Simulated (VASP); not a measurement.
## Re: single point with PBE

The system is Re.

```
CELL_PARAMETERS angstrom
2.77504 0.00000 0.00000
-1.38752 2.40325 0.00000
0.00000 0.00000 4.48505
ATOMIC_POSITIONS crystal
Re 0.66667 0.33333 0.75000
Re 0.33333 0.66667 0.25000
```

| Item | Value |
| --- | --- |
| Program | VASP 6.6.1 |
| Task | single point |
| Functional | PBE |
| Potentials or basis | VASP PAW PBE potentials, release 64 (Re) |
| Cutoff | 520 eV |
| k mesh | 11 × 11 × 6 |
| Occupations | fermi-dirac, width 0.05 eV |
| Spin | no spin polarisation |
| Dipole correction | no |
| Further INCAR settings | ALGO = Normal; EDIFF = 1e-07; NBANDS = 14 |

* Pressure: -0.7 GPa
* Band gap on the k mesh: zero (bands 7 and 8 overlap by 2.96 eV)

Stress tensor (GPa, compression positive):
```
-0.59  0.00  0.00
 0.00 -0.59  0.00
 0.00  0.00 -0.78
```

Levels at points of the mesh, in eV from the Fermi level:
| k point | band 4 | band 5 | band 6 | band 7 | band 8 | band 9 | band 10 | band 11 |
| --- | --- | --- | --- | --- | --- | --- | --- | --- |
| (0.00, 0.00, 0.00) | -1.54 | -1.54 | -0.73 | -0.73 | 0.19 | 0.19 | 0.57 | 3.28 |
| (0.00, 0.00, 0.50) | -2.35 | -1.67 | -1.67 | -1.67 | -1.67 | 2.48 | 2.48 | 2.48 |

Run time: 27 s on 1 thread of AMD EPYC 7R13 Processor (Zen 3) (shared host), peak memory 0.14 GiB.

Caveat: spin-orbit coupling is left out, which moves the levels of the heavy elements.
